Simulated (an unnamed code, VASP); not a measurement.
# InAs in VASP and in the unnamed code

The input POSCAR:

```
InAs
1.0
    0.0000000000      2.9696739469      2.9696739469
    2.9696739469      0.0000000000      2.9696739469
    2.9696739469      2.9696739469      0.0000000000
In As
1 1
Direct
    0.0000000000      0.0000000000      0.0000000000
    0.2500000000      0.2500000000      0.2500000000
```

INCAR.step1

```
SYSTEM = InAs
ALGO     = Normal         ! electronic algorithm
EDIFF    = 1E-5           ! SCF threshold, eV
ENCUT    = 520            ! plane-wave cutoff, eV
GGA      = PE             ! functional
ISIF     = 2              ! what is computed and relaxed
ISMEAR   = -1             ! smearing method
LASPH    = .True.         ! aspherical terms in the spheres
LREAL    = .False.        ! projectors in reciprocal space
LWAVE    = .True.         ! write WAVECAR
NBANDS   = 16             ! bands
NELM     = 80             ! most SCF steps
PREC     = Accurate       ! precision mode
SIGMA    = 0.02           ! smearing width, eV
```

File INCAR.step2:

```
SYSTEM = InAs
ALGO     = Normal         ! electronic algorithm
EDIFF    = 1E-6           ! SCF threshold, eV
ENCUT    = 520            ! plane-wave cutoff, eV
GGA      = PE             ! functional
HFSCREEN = 0.2079         ! screening, 1/A
ISIF     = 2              ! what is computed and relaxed
ISMEAR   = -1             ! smearing method
ISTART   = 1            
LASPH    = .True.         ! aspherical terms in the spheres
LCHARG   = .True.         ! write CHGCAR
LELF     = .True.         ! ELF
LHFCALC  = .True.         ! exact exchange
LREAL    = .False.        ! projectors in reciprocal space
LVHAR    = .True.       
LWAVE    = .False.        ! write WAVECAR
NBANDS   = 16             ! bands
NELM     = 80             ! most SCF steps
PREC     = Accurate       ! precision mode
PRECFOCK = Normal       
SIGMA    = 0.02           ! smearing width, eV
```

The input KPOINTS:

```
k-points
0
Gamma
  6 6 6
  0 0 0
```

Input for the unnamed code:

```yaml
crystal:
  lattice:
    - [0.0, 2.9696739469, 2.9696739469]
    - [2.9696739469, 0.0, 2.9696739469]
    - [2.9696739469, 2.9696739469, 0.0]
  atoms:
    - { symbol: In, position: [0.0, 0.0, 0.0] }
    - { symbol: As, position: [0.25, 0.25, 0.25] }
kpoints:
  mp_grid: { grid: [6, 6, 6] }
  band_path:
    path:
      - [0.0, 0.0, 0.0]
      - [-0.5, -0.5, 0.0]
      - [-0.375, -0.375, 0.25]
      - [-0.375, 0.0, 0.375]
      - [0.0, 0.0, 0.5]
      - [-0.5, -0.25, 0.25]
    npoints: 1
hamiltonian:
  xc: hse06
scf:
  occupations: { method: fermi_dirac, width: 0.02 }
  n_extra_bands: 4
output:
  forces: true
  stress: true
  eigenvalues: true
  write_density: true
  write_potential: true
  elf: true
  volumetric_format: npy
```

Change from the starting cell: hydrostatic strain -2.8%.

Alike in both runs: task single point; functional HSE06; k mesh 6 × 6 × 6; occupations fermi-dirac, width 0.02 eV; no spin polarisation.

```csv
,VASP,unnamed code
version,VASP 6.6.1,unnamed code
potentials or method,"VASP PAW PBE potentials, release 64 (In_d, As)","plane waves, PAW"
plane-wave cutoff (eV),520,420
valence electrons in the cell,18,28
```

The unnamed code gave:

* gap on the k mesh at the Fermi level (eV): 0.86
* pressure (GPa): 5.9

Q: Estimate VASP's values.

A: gap on the k mesh at the Fermi level (eV): 0.86; pressure (GPa): 5.7.

VASP's potentials hold 18 valence electrons a cell and the unnamed code's 28, so a difference there can come from the potentials and not from the codes. The unnamed code's warnings: stress exchange threshold loose, stress scf threshold loose.

How long it took:

|  | VASP | unnamed code |
| --- | --- | --- |
| wall time | not given | 74 s |
| run on | 1 core | 4 threads |
| processor | Intel Xeon Platinum 8259CL (Skylake/Cascade Lake) | Arm Neoverse N1 |
| launch command | `mpirun -np 1 vasp_std > vasp.out` | `dft run input.yaml --threads 4 --pin off --max-ram 3686MiB --backend cpu --events-out ev --progress --plain --runs-dir out` |

Each run was timed once on a host shared with other jobs, which can slow it. A run may also have computed things that aren't shown. The unnamed code was a development build. These times show the scale of the cost.
